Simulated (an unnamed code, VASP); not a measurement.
# One calculation of Sn3Cl, two programs

```xyz
4
Lattice="4.7845 0.0000 0.0000 0.0000 4.7845 0.0000 0.0000 0.0000 4.7845" Properties=species:S:1:pos:R:3 pbc="T T T"
Sn    0.0000    2.3922    2.3922
Sn    2.3922    0.0000    2.3922
Sn    2.3922    2.3922    0.0000
Cl    0.0000    0.0000    0.0000
```

Alike in both runs: functional PBE; k mesh 10 × 10 × 10; occupations gaussian, width 0.1 eV; no spin polarisation.

The unnamed code relaxed the structure, and its values are those at the end. VASP's run is a single point on that final structure, the one shown.

|  | VASP | unnamed code |
| --- | --- | --- |
| version | VASP 6.6.1 | unnamed code |
| potentials or method | VASP PAW PBE potentials, release 64 (Sn_d, Cl) | scalar-relativistic, plane waves, PAW |
| plane-wave cutoff (eV) | 520 | 420 |
| valence electrons in the cell | 49 | 49 |

|  | VASP | unnamed code | unnamed code less VASP |
| --- | --- | --- | --- |
| gap on the k mesh at the Fermi level (eV) | none | none | - |
| pressure (GPa) | -0.1 | 0.0 | +0.06 |

A gap of «none» marks a metal or a gap that the smearing closes.

Cost of the runs:

- unnamed code: 39 s of wall time on 1 thread of an Intel Xeon Platinum 8488C (Sapphire Rapids), started by `dft run input.yaml --threads 1 --pin off --max-ram 2560MiB --backend cpu --events-out ev --progress --plain --runs-dir out`.

Each time is that of a single run on a shared host, so it is rough. The unnamed code's time covers its whole relaxation, of 5 steps. The unnamed code was a development build.
